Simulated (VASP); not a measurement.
# Si2Br3 (P-3m1) in VASP: notebook

Runs on Si2Br3. Level: PBE. Tasks: single point, relaxation of cell and atoms.

All numbers are computed with VASP 6.6.1; they aren't measurements. Logs are shortened: lines on timing, memory, paths and dates and some standing lists are left out, and cuts for length are marked.

### 1 The cell of the first run

The structure is trigonal, space group P-3m1 (No. 164). Conventional cell: a = 4.527 Å, b = 4.527 Å, c = 8.040 Å, α = 90.00°, β = 90.00°, γ = 120.00°. Within 3.8 Å of Si (site symmetry 3m) lie 3 Si at 2.83 Å and 3 Br at 3.72 Å. Within 3.0 Å of Br (site symmetry 2/m) lie 4 Br at 2.26 Å.

The cell was generated, and may not be a known phase.

### 2 Single point, PBE

The input, INCAR:

```
PREC = Accurate
ENCUT = 520
EDIFF = 1E-6
ISMEAR = 0
SIGMA = 0.1
LREAL = False
LASPH = True
NELM = 60
ALGO = Normal
ISIF = 2
LWAVE = False
LCHARG = False
GGA = PE
NBANDS = 22
```

The input, KPOINTS:

```
Automatic mesh
0
Gamma
  6 6 2
```

The input, POSCAR:

```
Si2Br3
1.0
    4.5267759300      0.0000000000      0.0000000000
   -2.2633879600      3.9203029500      0.0000000000
    0.0000000000      0.0000000000      8.0397143700
Si Br
2 3
Direct
    0.3333333300      0.6666666700      0.4326587900
    0.6666666700      0.3333333300      0.5673412100
    0.5000000000      0.0000000000      0.0000000000
    0.0000000000      0.5000000000      0.0000000000
    0.5000000000      0.5000000000      0.0000000000
```

Potentials or basis: VASP PAW PBE potentials, release 64 (Si, Br).

The run is started by

```console
> cat potpaw_PBE.64/Si/POTCAR potpaw_PBE.64/Br/POTCAR > POTCAR
> mpirun -np 1 vasp_std > vasp.out
```

OUTCAR:

```text
PREC = Accurate
   ENCUT = 520
   EDIFF = 1E-6
   ISMEAR = 0
   LREAL = False
   LASPH = True
   NELM = 60
   ISIF = 2
   GGA = PE

 ion  position               nearest neighbor table
   1  0.333  0.667  0.433-   2 2.83   2 2.83   2 2.83
   2  0.667  0.333  0.567-   1 2.83   1 2.83   1 2.83
   3  0.500  0.000  0.000-   5 2.26   5 2.26   4 2.26   4 2.26
   4  0.000  0.500  0.000-   5 2.26   5 2.26   3 2.26   3 2.26
   5  0.500  0.500  0.000-   3 2.26   3 2.26   4 2.26   4 2.26

  LATTYP: Found a hexagonal cell.
 ALAT       =     4.5267759300
 C/A-ratio  =     1.7760354156

  Lattice vectors:

 A1 = (   4.5267759300,   0.0000000000,   0.0000000000)
 A2 = (  -2.2633879600,   3.9203029500,   0.0000000000)
 A3 = (   0.0000000000,   0.0000000000,   8.0397143700)

Analysis of symmetry for initial positions (statically):
=====================================================================
 Subroutine PRICEL returns:
 Original cell was already a primitive cell.

 Routine SETGRP: Setting up the symmetry group for a
 hexagonal supercell.

 Subroutine GETGRP returns: Found 12 space group operations
 (whereof 12 operations were pure point group operations)
 out of a pool of 24 trial point group operations.

The static configuration has the point symmetry D_3d.

Analysis of symmetry for dynamics (positions and initial velocities):
=====================================================================
 Subroutine PRICEL returns:
 Original cell was already a primitive cell.

 Routine SETGRP: Setting up the symmetry group for a
 hexagonal supercell.

 Subroutine GETGRP returns: Found 12 space group operations
 (whereof 12 operations were pure point group operations)
 out of a pool of 24 trial point group operations.

The dynamic configuration has the point symmetry D_3d.

 Subroutine INISYM returns: Found 12 space group operations
 (whereof 12 operations are pure point group operations),
 and found     1 'primitive' translations

----------------------------------------------------------------------------------------

                                     Primitive cell

  volume of cell :     142.6754

  direct lattice vectors                    reciprocal lattice vectors
     4.526775930  0.000000000  0.000000000     0.220907775  0.127541163  0.000000000
    -2.263387960  3.920302950  0.000000000     0.000000000  0.255082327  0.000000000
     0.000000000  0.000000000  8.039714370     0.000000000  0.000000000  0.124382528

  length of vectors
     4.526775930  4.526775925  8.039714370     0.255082327  0.255082327  0.124382528

  position of ions in fractional coordinates (direct lattice)
     0.333333330  0.666666670  0.432658790
     0.666666670  0.333333330  0.567341210
     0.500000000  0.000000000  0.000000000
     0.000000000  0.500000000  0.000000000
     0.500000000  0.500000000  0.000000000

  ion indices of the primitive-cell ions
   primitive index   ion index
                 1           1
                 2           2
                 3           3
                 4           4
                 5           5

----------------------------------------------------------------------------------------

 KPOINTS: Automatic mesh

Automatic generation of k-mesh.
 Grid dimensions read from file:
 generate k-points for:    6    6    2

 Generating k-lattice:

  Cartesian coordinates                     Fractional coordinates (reciprocal lattice)
     0.036817963  0.021256861  0.000000000     0.166666667 -0.000000000  0.000000000
     0.000000000  0.042513721  0.000000000     0.000000000  0.166666667  0.000000000
     0.000000000  0.000000000  0.062191264     0.000000000  0.000000000  0.500000000

  Length of vectors
     0.042513721  0.042513721  0.062191264

  Shift w.r.t. Gamma in fractional coordinates (k-lattice)
     0.000000000  0.000000000  0.000000000

 Subroutine IBZKPT returns following result:
 ===========================================

 Found     14 irreducible k-points:

 Following reciprocal coordinates:
            Coordinates               Weight
  0.000000  0.000000  0.000000      1.000000
  0.166667  0.000000  0.000000      6.000000
  0.333333  0.000000  0.000000      6.000000
  0.500000 -0.000000  0.000000      3.000000
  0.166667  0.166667  0.000000      6.000000
  0.333333  0.166667  0.000000     12.000000
  0.333333  0.333333  0.000000      2.000000
  0.000000  0.000000  0.500000      1.000000
  0.166667  0.000000  0.500000      6.000000
  0.333333  0.000000  0.500000      6.000000
  0.500000 -0.000000  0.500000      3.000000
  0.166667  0.166667  0.500000      6.000000
  0.333333  0.166667  0.500000     12.000000
  0.333333  0.333333  0.500000      2.000000
   k-points           NKPTS =     14   k-points in BZ     NKDIM =     14   number of bands    NBANDS=     22
   number of dos      NEDOS =    301   number of ions     NIONS =      5
   total plane-waves  NPLWV =  77760
   dimension x,y,z NGX =    36 NGY =   36 NGZ =   60
   dimension x,y,z NGXF=    72 NGYF=   72 NGZF=  120
   ions per type =               2   3
   NGX,Y,Z   is equivalent  to a cutoff of  13.22, 13.22, 12.41 a.u.
   NGXF,Y,Z  is equivalent  to a cutoff of  26.44, 26.44, 24.81 a.u.
 SYSTEM =  unknown system
   PREC   = accura    normal or accurate (medium, high low for compatibility)
   ISTART =      0    job   : 0-new  1-cont  2-samecut
   ICHARG =      2    charge: 1-file 2-atom 10-const
   ISPIN  =      1    spin polarized calculation?
   LNONCOLLINEAR =      F non collinear calculations
   LSORBIT =      F    spin-orbit coupling
   LASPH  =      T    aspherical Exc in radial PAW
   ENCUT  =  520.0 eV  38.22 Ry    6.18 a.u.   8.42  8.42 14.95*2*pi/ulx,y,z
   NELM   =     60;   NELMIN=  2; NELMDL= -5     # of ELM steps
   EDIFF  = 0.1E-05   stopping-criterion for ELM
   LREAL  =      F    real-space projection
   EDIFFG = 0.1E-04   stopping-criterion for IOM
   NSW    =      0    number of steps for IOM
   IBRION =     -1    ionic relax: 0-MD 1-quasi-New 2-CG
   NFREE  =      0    steps in history (QN), initial steepest desc. (CG)
   ISIF   =      2    stress and relaxation
   ISYM   =      2    0-nonsym 1-usesym 2-fastsym
   POTIM  = 0.5000    time-step for ionic-motion
   TEBEG  =    0.0;   TEEND  =   0.0 temperature during run
   PSTRESS=    0.0 pullay stress
[... 44 lines left out ...]

 k-point     1 :       0.0000    0.0000    0.0000
  band No.  band energies     occupation
      1     -18.7815      2.00000
      2     -11.4196      2.00000
      3     -11.4196      2.00000
      4      -9.9928      2.00000
      5      -5.3370      2.00000
      6      -5.3370      2.00000
[... 14 lines left out ...]
     21       8.7749      0.00000
     22       8.7749      0.00000

 k-point     2 :       0.1667    0.0000    0.0000
  band No.  band energies     occupation
      1     -18.5705      2.00000
      2     -13.0387      2.00000
      3     -11.5904      2.00000
      4      -8.3697      2.00000
      5      -5.0871      2.00000
      6      -5.0485      2.00000
[... 14 lines left out ...]
     21       7.8414      0.00000
     22       8.4306      0.00000

 k-point     3 :       0.3333    0.0000    0.0000
  band No.  band energies     occupation
      1     -17.9776      2.00000
      2     -14.8432      2.00000
      3     -11.8834      2.00000
      4      -7.2442      2.00000
      5      -4.4802      2.00000
      6      -4.0782      2.00000
[... 14 lines left out ...]
     21       8.3286      0.00000
     22       8.4066      0.00000

 k-point     4 :       0.5000   -0.0000    0.0000
  band No.  band energies     occupation
      1     -17.4236      2.00000
      2     -15.8141      2.00000
      3     -12.0119      2.00000
      4      -7.0833      2.00000
      5      -3.9467      2.00000
      6      -3.5625      2.00000
[... 14 lines left out ...]
     21       8.3035      0.00000
     22       8.4424      0.00000

 k-point     5 :       0.1667    0.1667    0.0000
  band No.  band energies     occupation
      1     -18.1619      2.00000
      2     -14.3866      2.00000
      3     -11.9145      2.00000
      4      -7.0336      2.00000
      5      -4.8214      2.00000
      6      -4.6565      2.00000
[... 14 lines left out ...]
     21       7.5158      0.00000
     22       8.1664      0.00000

 k-point     6 :       0.3333    0.1667    0.0000
  band No.  band energies     occupation
      1     -17.4489      2.00000
      2     -15.7299      2.00000
      3     -12.2256      2.00000
      4      -6.2119      2.00000
      5      -3.9854      2.00000
      6      -3.5892      2.00000
[... 14 lines left out ...]
     21       8.4436      0.00000
     22       8.9468      0.00000

 k-point     7 :       0.3333    0.3333    0.0000
  band No.  band energies     occupation
      1     -16.6550      2.00000
      2     -16.6550      2.00000
      3     -12.4706      2.00000
      4      -4.2695      2.00000
      5      -4.2695      2.00000
      6      -3.3574      2.00000
[... 14 lines left out ...]
     21       8.7079      0.00000
     22       8.7079      0.00000

 k-point     8 :       0.0000    0.0000    0.5000
  band No.  band energies     occupation
      1     -18.7814      2.00000
      2     -11.4196      2.00000
      3     -11.4196      2.00000
      4      -9.9928      2.00000
      5      -5.5377      2.00000
      6      -5.3370      2.00000
[... 14 lines left out ...]
     21       8.7723      0.00000
     22       8.7723      0.00000

 k-point     9 :       0.1667    0.0000    0.5000
  band No.  band energies     occupation
      1     -18.5705      2.00000
      2     -13.0387      2.00000
      3     -11.5904      2.00000
      4      -8.3698      2.00000
      5      -5.3284      2.00000
      6      -5.0817      2.00000
[... 14 lines left out ...]
     21       8.0397      0.00000
     22       8.4295      0.00000

 k-point    10 :       0.3333    0.0000    0.5000
  band No.  band energies     occupation
      1     -17.9776      2.00000
      2     -14.8432      2.00000
      3     -11.8833      2.00000
      4      -7.2442      2.00000
      5      -4.7428      2.00000
      6      -3.6433      2.00000
[... 14 lines left out ...]
     21       8.4070      0.00000
     22       8.4628      0.00000

 k-point    11 :       0.5000   -0.0000    0.5000
  band No.  band energies     occupation
      1     -17.4235      2.00000
      2     -15.8141      2.00000
      3     -12.0118      2.00000
      4      -7.0832      2.00000
      5      -4.1897      2.00000
      6      -3.1021      2.00000
[... 14 lines left out ...]
     21       8.4423      0.00000
     22       9.8961      0.00000

 k-point    12 :       0.1667    0.1667    0.5000
  band No.  band energies     occupation
      1     -18.1619      2.00000
      2     -14.3866      2.00000
      3     -11.9145      2.00000
      4      -7.0337      2.00000
      5      -4.9253      2.00000
      6      -4.8194      2.00000
[... 14 lines left out ...]
     21       7.5109      0.00000
     22       9.0686      0.00000

 k-point    13 :       0.3333    0.1667    0.5000
  band No.  band energies     occupation
      1     -17.4489      2.00000
      2     -15.7299      2.00000
      3     -12.2256      2.00000
      4      -6.2119      2.00000
      5      -4.2299      2.00000
      6      -3.4548      2.00000
[... 14 lines left out ...]
     21       8.8009      0.00000
     22       9.4176      0.00000

 k-point    14 :       0.3333    0.3333    0.5000
  band No.  band energies     occupation
      1     -16.6549      2.00000
      2     -16.6549      2.00000
      3     -12.4706      2.00000
      4      -4.2697      2.00000
      5      -4.2697      2.00000
      6      -3.5041      2.00000
[... 14 lines left out ...]
     21       8.6372      0.00000
     22       9.8228      0.00000

------------------------ aborting loop because EDIFF is reached ----------------------------------------

  FORCE on cell =-STRESS in cart. coord.  units (eV):
  Direction    XX          YY          ZZ          XY          YZ          ZX
  --------------------------------------------------------------------------------------
  -------------------------------------------------------------------------------------
  Total       37.9644210     37.9644209     -1.6744519      0.0000000      0.0000000     -0.0000000
  in kB      426.3223643    426.3223637    -18.8032968      0.0000005      0.0000000     -0.0000000
  external PRESSURE =     277.9471437 kB  Pullay stress =       0.0000000 kB

 VOLUME and BASIS-vectors are now :
 -----------------------------------------------------------------------------
  energy-cutoff  :      520.00
  volume of cell :      142.68
      direct lattice vectors                 reciprocal lattice vectors
     4.526775930  0.000000000  0.000000000     0.220907775  0.127541163  0.000000000
    -2.263387960  3.920302950  0.000000000     0.000000000  0.255082327  0.000000000
     0.000000000  0.000000000  8.039714370     0.000000000  0.000000000  0.124382528

 POSITION                                       TOTAL-FORCE (eV/Angst)
 -----------------------------------------------------------------------------------
     -0.00000      2.61354      3.47845        -0.000000      0.000000      2.257020
      2.26339      1.30677      4.56126         0.000000     -0.000000     -2.257020
      2.26339      0.00000      0.00000         0.000000      0.000000      0.000000
     -1.13169      1.96015      0.00000         0.000000      0.000000      0.000000
      1.13169      1.96015      0.00000         0.000000      0.000000      0.000000
 -----------------------------------------------------------------------------------
    total drift:                                0.000000      0.000000     -0.000000

  FREE ENERGIE OF THE ION-ELECTRON SYSTEM (eV)
  ---------------------------------------------------
  free  energy   TOTEN  =        -4.2009396466 eV

  energy  without entropy=       -4.1893347058  energy(sigma->0) =       -4.19513718
```

It took 55 s on 1 thread of Intel Xeon Platinum 8488C (Sapphire Rapids), shared host; peak memory 0.25 GiB.

Results:

```
Free energy            : -4.2009 eV
Pressure               : 27.8 GPa
Largest force          : 2.257 eV/Å
Band gap on the k mesh : zero (an odd number of electrons rules out a gap without spin polarisation)
```

Forces in eV/Å, atoms in the order of the input:
```
Si   0.000  0.000  2.257
Si   0.000  0.000 -2.257
Br   0.000  0.000  0.000
Br   0.000  0.000  0.000
Br   0.000  0.000  0.000
```

Stress tensor (GPa, compression positive):
```
42.63  0.00  0.00
 0.00 42.63  0.00
 0.00  0.00 -1.88
```

Levels at points of the mesh, in eV from the Fermi level:
| k point | band 12 | band 13 | band 14 | band 15 | band 16 | band 17 | band 18 | band 19 |
| --- | --- | --- | --- | --- | --- | --- | --- | --- |
| (0.00, 0.00, 0.00) | -0.15 | -0.15 | 0.66 | 0.79 | 1.95 | 2.87 | 2.87 | 3.85 |
| (0.50, 0.00, 0.00) | -3.19 | -2.47 | -1.05 | -0.90 | 0.41 | 1.72 | 3.27 | 4.37 |
| (0.00, 0.00, 0.50) | -0.07 | -0.07 | 0.39 | 1.84 | 1.93 | 2.78 | 2.78 | 3.85 |
| (0.50, 0.00, 0.50) | -3.19 | -2.52 | -1.30 | -0.93 | 0.05 | 1.61 | 4.10 | 4.28 |

Caveat: the k points lie up to 0.39 Å⁻¹ apart, too coarse for converged energies and pressures of a metal; an odd number of electrons without spin polarisation forces a metal; a magnetic or distorted state may lie lower.

### 3 Relaxation of cell and atoms, PBE

The input, INCAR:

```
SYSTEM = Si2Br3
PREC     = Accurate       ! precision mode
ENCUT    = 600            ! plane-wave cutoff, eV
EDIFF    = 1E-7           ! SCF threshold, eV
ISMEAR   = 0              ! smearing method
SIGMA    = 0.1            ! smearing width, eV
LREAL    = .False.        ! projectors in reciprocal space
LASPH    = .True.         ! aspherical terms in the spheres
NELM     = 100            ! most SCF steps
ALGO     = Normal         ! electronic algorithm
ISIF     = 3              ! what is computed and relaxed
LWAVE    = .False.        ! write WAVECAR
LCHARG   = .False.        ! write CHGCAR
GGA      = PE             ! functional
IBRION   = 2              ! ionic algorithm
NSW      = 90             ! ionic steps
EDIFFG   = -0.04          ! ionic threshold
```

The input, KPOINTS:

```
regular mesh
0
Gamma
  6 6 2
  0 0 0
```

POSCAR is that of step 2.

Potentials or basis: VASP PAW PBE potentials, release 64 (Si, Br).

The run is started by

```console
> cat potpaw_PBE.64/Si/POTCAR potpaw_PBE.64/Br/POTCAR > POTCAR
> mpirun -np 1 vasp_std > vasp.out
```

Wall time 24 min (1 thread of Intel Xeon Platinum 8488C (Sapphire Rapids), shared host); peak memory 0.31 GiB.

It converged, with:

- Free energy: -14.8597 eV
- Relaxed volume: 34.95 Å³/atom
- Relaxed cell: a = 7.316 Å, b = 7.316 Å, c = 3.770 Å, α = 90.00°, β = 90.00°, γ = 120.00°
- Space group after relaxing (to 0.1 Å): P6/mmm (No. 191)
- Energy gained by relaxing: 2131.6 meV/atom
- Ionic steps: 49
- Pressure after relaxing: -0.1 GPa
- Largest force after relaxing: 0.010 eV/Å
- Band gap on the k mesh: zero (an odd number of electrons rules out a gap without spin polarisation)

Forces in eV/Å, atoms in the order of the input:
```
Si   0.000  0.000 -0.010
Si   0.000  0.000  0.010
Br   0.000  0.000  0.000
Br   0.000  0.000  0.000
Br   0.000  0.000  0.000
```

Stress tensor (GPa, compression positive):
```
-0.13  0.00  0.00
 0.00 -0.13  0.00
 0.00  0.00 -0.05
```

Step by step:
```tsv
step	energy change (eV)	largest force (eV/Å)	pressure (GPa)	volume (Å³)
1	0.0000	2.2571	27.81	142.68
3	-5.5366	1.0386	-0.32	201.70
5	-5.5410	0.9950	-0.64	204.34
7	-5.8300	0.3020	-0.03	189.47
9	-5.9965	0.0792	-0.52	176.47
11	-6.0109	0.1180	-0.11	172.40
13	-6.4767	0.4063	5.05	147.87
15	-6.8402	0.1666	8.29	138.97
17	-7.5025	1.4591	18.93	118.99
19	-7.6608	1.0875	16.66	121.99
21	-8.6690	0.7522	11.58	129.72
23	-10.4056	0.0007	1.04	163.10
25	-10.4955	0.1333	-0.76	176.13
27	-10.5129	0.1242	-0.76	176.42
29	-10.5869	0.0971	0.72	168.07
31	-10.6340	0.0775	0.19	174.21
33	-10.6424	0.0609	0.02	176.45
35	-10.6430	0.0587	-0.04	177.18
37	-10.6448	0.0663	0.04	176.43
39	-10.6463	0.0773	0.22	174.85
41	-10.6468	0.0753	0.21	174.81
43	-10.6489	0.0662	0.19	174.59
45	-10.6529	0.0259	0.21	173.73
47	-10.6573	0.0096	-0.16	175.29
49	-10.6579	0.0099	-0.10	174.74
```

Final structure:
```yaml
crystal:
  lattice:
    - [7.31594, 0.00000, 0.00000]
    - [-3.65797, 6.33579, 0.00000]
    - [0.00000, 0.00000, 3.76979]
  atoms:
    - { symbol: Si, position: [0.33333, 0.66667, 0.50609] }
    - { symbol: Si, position: [0.66667, 0.33333, 0.49391] }
    - { symbol: Br, position: [0.50000, 0.00000, 0.00000] }
    - { symbol: Br, position: [0.00000, 0.50000, 0.00000] }
    - { symbol: Br, position: [0.50000, 0.50000, 0.00000] }
```

Levels at points of the mesh, in eV from the Fermi level:
| k point | band 11 | band 12 | band 13 | band 14 | band 15 | band 16 | band 17 | band 18 |
| --- | --- | --- | --- | --- | --- | --- | --- | --- |
| (0.00, 0.00, 0.00) | -3.28 | -3.28 | -2.84 | -1.04 | -0.03 | -0.03 | 0.50 | 2.53 |
| (0.50, 0.00, 0.00) | -3.30 | -3.29 | -3.08 | -2.06 | 0.47 | 1.51 | 1.67 | 1.97 |
| (0.00, 0.00, 0.50) | -2.93 | -2.93 | -2.59 | -0.92 | -0.59 | -0.34 | -0.34 | 3.21 |
| (0.50, 0.00, 0.50) | -3.78 | -3.45 | -2.98 | -2.76 | -0.04 | 1.43 | 1.67 | 1.83 |

Caveat: the k points lie up to 0.83 Å⁻¹ apart in the final cell, too coarse for converged energies and pressures of a metal; the volume moved by over 15 % at a fixed basis, so the end points are rough; an odd number of electrons without spin polarisation forces a metal; a magnetic or distorted state may lie lower.
